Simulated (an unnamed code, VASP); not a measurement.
**One calculation of Li2BeGeTe4, two programs**

Contents of POSCAR:

```
Li2BeGeTe4
1.0
   -2.8936946250      2.8936946250      6.4332675312
    2.8936946250     -2.8936946250      6.4332675312
    2.8936946250      2.8936946250     -6.4332675312
Li Be Ge Te
2 1 1 4
Direct
    0.7500000000      0.2500000000      0.5000000000
    0.2500000000      0.7500000000      0.5000000000
    0.0000000000      0.0000000000      0.0000000000
    0.5000000000      0.5000000000      0.0000000000
    0.8754050380      0.8754050380      0.5199010201
    0.1245949620      0.6444959820      0.0000000000
    0.6444959820      0.1245949620      0.0000000000
    0.3555040180      0.3555040180      0.4800989799
```

INCAR.step1

```
PREC = Accurate ; ENCUT = 520
ISMEAR = 0 ; SIGMA = 0.01
LREAL = False ; LASPH = True
NELM = 60 ; NBANDS = 33
GGA = PE ; ALGO = Normal
EDIFF = 1E-4 ; LWAVE = True
LCHARG = False
```

The input INCAR.step2:

```
PREC = Accurate ; ENCUT = 520
EDIFF = 1E-6 ; ISMEAR = 0
SIGMA = 0.01 ; LREAL = False
LASPH = True ; NELM = 60
ALGO = Normal ; ISIF = 2
LWAVE = False ; LCHARG = True
METAGGA = R2SCAN ; LMIXTAU = True
LELF = True ; LVHAR = True
NBANDS = 33 ; ISTART = 1
```

The input KPOINTS:

```
regular mesh
0
Gamma
  6 6 6
```

Input for the unnamed code:

```yaml
crystal:
  lattice:
    - [-2.893694625, 2.893694625, 6.4332675312]
    - [2.893694625, -2.893694625, 6.4332675312]
    - [2.893694625, 2.893694625, -6.4332675312]
  atoms:
    - { symbol: Li, position: [0.75, 0.25, 0.5] }
    - { symbol: Li, position: [0.25, 0.75, 0.5] }
    - { symbol: Be, position: [0.0, 0.0, 0.0] }
    - { symbol: Ge, position: [0.5, 0.5, 0.0] }
    - { symbol: Te, position: [0.875405038, 0.875405038, 0.5199010201] }
    - { symbol: Te, position: [0.124594962, 0.644495982, 0.0] }
    - { symbol: Te, position: [0.644495982, 0.124594962, 0.0] }
    - { symbol: Te, position: [0.355504018, 0.355504018, 0.4800989799] }
kpoints:
  mp_grid: { grid: [6, 6, 6] }
hamiltonian:
  xc: r2scan
scf:
  occupations: { method: fixed }
  n_extra_bands: 6
output:
  forces: true
  stress: true
  eigenvalues: true
```

Alike in both runs: task single point; functional r2SCAN; k mesh 6 × 6 × 6; no spin polarisation.

|  | VASP | unnamed code |
| --- | --- | --- |
| version | VASP 6.6.1 | unnamed code |
| potentials or method | VASP PAW PBE potentials, release 64 (Li_sv, Be, Ge_d, Te) | plane waves, PAW |
| plane-wave cutoff (eV) | 520 | 500 |
| occupations | gaussian, width 0.01 eV | fixed |
| valence electrons in the cell | 46 | 86 |

VASP gave:

- gap on the k mesh at the Fermi level (eV): 0.51
- rms of the force components (eV/Å): 0.064

Which values does the unnamed code return?

gap on the k mesh at the Fermi level (eV): 0.53; rms of the force components (eV/Å): 0.058.

VASP's potentials were made for PBE, not for r2SCAN. Atom by atom the forces differ by 0.007 eV/Å (rms over components). VASP's potentials hold 46 valence electrons a cell and the unnamed code's 86, so a difference there can come from the potentials and not from the codes.

Neither program's run includes spin-orbit coupling. Noted on VASP's run: the cutoff is under 1.25 times that of the potentials, so the pressure is a little rough.

How long it took:

|  | unnamed code | VASP |
| --- | --- | --- |
| wall time | 68 s | not given |
| run on | 2 threads | 1 core |
| processor | Arm Neoverse N1 | Intel Xeon 6975P-C (Granite Rapids) |
| launch command | `dft run input.yaml --threads 2 --pin off --max-ram 3686MiB --backend cpu --events-out ev --progress --plain --runs-dir out` | `mpirun -np 1 vasp_std > vasp.out` |

Each time is that of a single run on a shared host, so it is rough. A run may also have computed things that aren't shown. The unnamed code was a development build. These times show the scale of the cost.
